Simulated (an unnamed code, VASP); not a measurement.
# One calculation of Sn3PbSe4, two programs

```
Sn Se Pb
1.0
    -2.96949    2.96949    5.93627
     2.96949   -2.96949    5.93627
     2.96949    2.96949   -5.93627
Sn Se Pb
3 4 1
Direct
  0.75000 0.25000 0.50000
  0.00000 0.00000 0.00000
  0.25000 0.75000 0.50000
  0.50000 0.00000 0.50000
  0.75366 0.75366 0.00000
  0.00000 0.50000 0.50000
  0.24634 0.24634 0.00000
  0.50000 0.50000 0.00000
```

Alike in both runs: task single point; functional r2SCAN; k mesh 6 × 6 × 6; occupations fermi-dirac, width 0.02 eV; no spin polarisation.

```csv
,VASP,unnamed code
version,VASP 6.6.1,unnamed code
potentials or method,"VASP PAW PBE potentials, release 64 (Sn_d, Se, Pb_d)","plane waves, PAW"
plane-wave cutoff (eV),520,500
valence electrons in the cell,80,120
```

```tsv
	VASP	unnamed code	unnamed code less VASP
pressure (GPa)	3.7	3.7	-0.02
rms of the force components (eV/Å)	0.003	0.003	0.0000
```

VASP's potentials were made for PBE, not for r2SCAN. VASP's potentials hold 80 valence electrons a cell and the unnamed code's 120, so a difference there can come from the potentials and not from the codes.

Spin-orbit coupling is off throughout.

How long it took:

- unnamed code: 28 s of wall time on 2 threads of an Arm Neoverse V2, started by `dft run input.yaml --threads 2 --pin off --max-ram 3686MiB --backend cpu --events-out ev --progress --plain --runs-dir out`.

Each run was timed once on a host shared with other jobs, which can slow it. A run may also have computed things that aren't shown. The unnamed code was a development build.
